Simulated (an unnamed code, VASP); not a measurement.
# ZrSe2: VASP beside the unnamed code

```
CELL_PARAMETERS angstrom
3.79800 0.00000 0.00000
-1.89900 3.28916 0.00000
0.00000 0.00000 27.28800
ATOMIC_POSITIONS crystal
Se 0.66667 0.33333 0.32982
Se 0.33333 0.66667 0.44327
Se 0.66667 0.33333 0.55673
Se 0.33333 0.66667 0.67018
Zr 0.00000 0.00000 0.38654
Zr 0.00000 0.00000 0.61346
```

Alike in both runs: task relaxation of the atoms; functional PBE; dispersion D3(BJ); k mesh 9 × 9 × 1; occupations gaussian, width 0.05 eV; no spin polarisation.

|  | VASP | unnamed code |
| --- | --- | --- |
| version | VASP 6.6.1 | unnamed code |
| potentials or method | VASP PAW PBE potentials, release 64 (Se, Zr_sv) | scalar-relativistic, plane waves, PAW |
| plane-wave cutoff (eV) | 450 | 420 |
| valence electrons in the cell | 48 | 88 |

|  | VASP | unnamed code | unnamed code less VASP |
| --- | --- | --- | --- |
| gap on the k mesh at the Fermi level, each at its own relaxed structure (eV) | 0.46 | 0.47 | +0.009 |

VASP's potentials hold 48 valence electrons a cell and the unnamed code's 88, so a difference there can come from the potentials and not from the codes.

Run times:

- unnamed code: 11 s of wall time on 2 threads of an AMD EPYC 9R45 (Zen 5), started by `dft run input.yaml --threads 2 --pin off --max-ram 4423MiB --backend cpu --events-out ev --progress --plain --runs-dir out`.

Each run was timed once on a shared host, so it is rough. The unnamed code's time covers its whole relaxation, of 3 steps. The unnamed code was a development build.
